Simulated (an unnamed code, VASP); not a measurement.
# Two plane-wave programs on Al4Cu

```
CELL_PARAMETERS angstrom
-1.72319 2.86171 3.30150
1.72319 -2.86171 3.30150
1.72319 2.86171 -3.30150
ATOMIC_POSITIONS crystal
Al 0.53800 0.34213 0.19587
Al 0.14626 0.34213 0.80413
Al 0.85374 0.65787 0.19587
Al 0.46200 0.65787 0.80413
Cu 0.00000 0.00000 0.00000
```

Change from the starting cell: species swapped into the CrB4 type (Immm, No. 71).

Alike in both runs: task relaxation of cell and atoms; functional PBE; k mesh 6 × 6 × 6; occupations gaussian, width 0.1 eV; no spin polarisation.

```csv
,VASP,unnamed code
version,VASP 6.6.1,unnamed code
potentials or method,"VASP PAW PBE potentials, release 64 (Al, Cu), cutoff 600 eV","scalar-relativistic, plane waves, PAW"
valence electrons in the cell,23,31
```

|  | VASP | unnamed code | unnamed code less VASP |
| --- | --- | --- | --- |
| gap on the k mesh at the Fermi level, each at its own relaxed structure (eV) | none | none | - |
| relaxed volume (Å³/atom) | 17.03 | 17.11 | +0.081 |
| relaxed cell length with the largest relative difference (Å) | 6.131 | 6.169 | +0.0380 |

A gap of «none» marks a metal or a gap that the smearing closes. VASP's potentials hold 23 valence electrons a cell and the unnamed code's 31, so a difference there can come from the potentials and not from the codes.

Noted on VASP's run: the volume moved by over 15 %.

How long it took:

- unnamed code: 146 s of wall time on 1 thread of an Arm Neoverse V2, started by `dft run input.yaml --threads 1 --pin off --max-ram 2560MiB --backend cpu --events-out ev --progress --plain --runs-dir out`.

Each time is that of a single run on a shared host, so it is rough. The unnamed code's time covers its whole relaxation, of 27 steps. The unnamed code was a development build.
